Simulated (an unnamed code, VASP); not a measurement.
**One calculation of ZnCu2SnS4, two programs**

The input INCAR:

```
SYSTEM = ZnCu2SnS4
  PREC = Accurate
  ENCUT = 520
  EDIFF = 1E-7
  ISMEAR = -1
  SIGMA = 0.05
  LREAL = .FALSE.
  LASPH = .TRUE.
  NELM = 100
  ALGO = Normal
  ISIF = 2
  LWAVE = .FALSE.
  LCHARG = .TRUE.
  GGA = PS
  LELF = .TRUE.
  LVHAR = .TRUE.
  NBANDS = 46
```

File KPOINTS:

```
regular mesh
0
G
  7 7 7
  0 0 0
```

POSCAR

```
ZnCu2SnS4
1.0
   -2.6988638801      2.6988638801      5.3883908493
    2.6988638801     -2.6988638801      5.3883908493
    2.6988638801      2.6988638801     -5.3883908493
Sn Zn Cu S
1 1 2 4
Direct
    0.5000000000      0.5000000000      0.0000000000
    0.2500000000      0.7500000000      0.5000000000
    0.7500000000      0.2500000000      0.5000000000
    0.0000000000      0.0000000000      0.0000000000
    0.6279900000      0.6283900000      0.5128000000
    0.8848100000      0.3720100000      0.0004000000
    0.1155900000      0.1151900000      0.4872000000
    0.3716100000      0.8844100000      0.9996000000
```

input.yaml

```yaml
crystal:
  lattice:
    - [-2.6988638801, 2.6988638801, 5.3883908493]
    - [2.6988638801, -2.6988638801, 5.3883908493]
    - [2.6988638801, 2.6988638801, -5.3883908493]
  atoms:
    - { symbol: Sn, position: [0.5, 0.5, 0.0] }
    - { symbol: Zn, position: [0.25, 0.75, 0.5] }
    - { symbol: Cu, position: [0.75, 0.25, 0.5] }
    - { symbol: Cu, position: [0.0, 0.0, 0.0] }
    - { symbol: S, position: [0.62799, 0.62839, 0.5128] }
    - { symbol: S, position: [0.88481, 0.37201, 0.0004] }
    - { symbol: S, position: [0.11559, 0.11519, 0.4872] }
    - { symbol: S, position: [0.37161, 0.88441, 0.9996] }
kpoints:
  mp_grid: { grid: [7, 7, 7] }
scf:
  occupations: { method: fermi_dirac, width: 0.05 }
hamiltonian:
  xc: pbesol
  pseudopotentials: { kind: all_electron, lapw: { basis_error: 0.001 } }
output:
  forces: true
  stress: true
  eigenvalues: true
```

Change from the starting cell: volume scaled by 0.98.

Alike in both runs: task single point; functional PBEsol; k mesh 7 × 7 × 7; occupations fermi-dirac, width 0.05 eV; no spin polarisation.

|  | VASP | unnamed code |
| --- | --- | --- |
| version | VASP 6.6.1 | unnamed code |
| potentials or method | VASP PAW PBE potentials, release 64 (Sn_d, Zn, Cu, S), cutoff 520 eV | all-electron LAPW, scalar-relativistic |

The unnamed code gave:

* gap on the k mesh at the Fermi level (eV): 0.31
* least direct gap on the mesh (eV): 0.31
* pressure (GPa): -0.1
* traceless stress, the component that is largest in VASP (GPa): -0.06
* rms of the force components (eV/Å): 0.302

**Question.** What did VASP give for the same quantities?

**Answer.** gap on the k mesh at the Fermi level (eV): 0.33; least direct gap on the mesh (eV): 0.33; pressure (GPa): 0.0; traceless stress, the component that is largest in VASP (GPa): -0.06; rms of the force components (eV/Å): 0.287.

VASP's potentials were made for PBE, not for PBEsol. Atom by atom the forces differ by 0.016 eV/Å (rms over components). The unnamed code ran all-electron here, and VASP with PAW potentials.

Run times:

- unnamed code: 201 s of wall time on 4 threads of an Arm Neoverse V1, started by `dft run input.yaml --threads 4 --pin off --max-ram 12288MiB --backend cpu --events-out ev --progress --plain --runs-dir out`.

Each run was timed once on a shared host, so it is rough. A time includes anything else that the run computed. The unnamed code was a development build. These times show the scale of the cost.
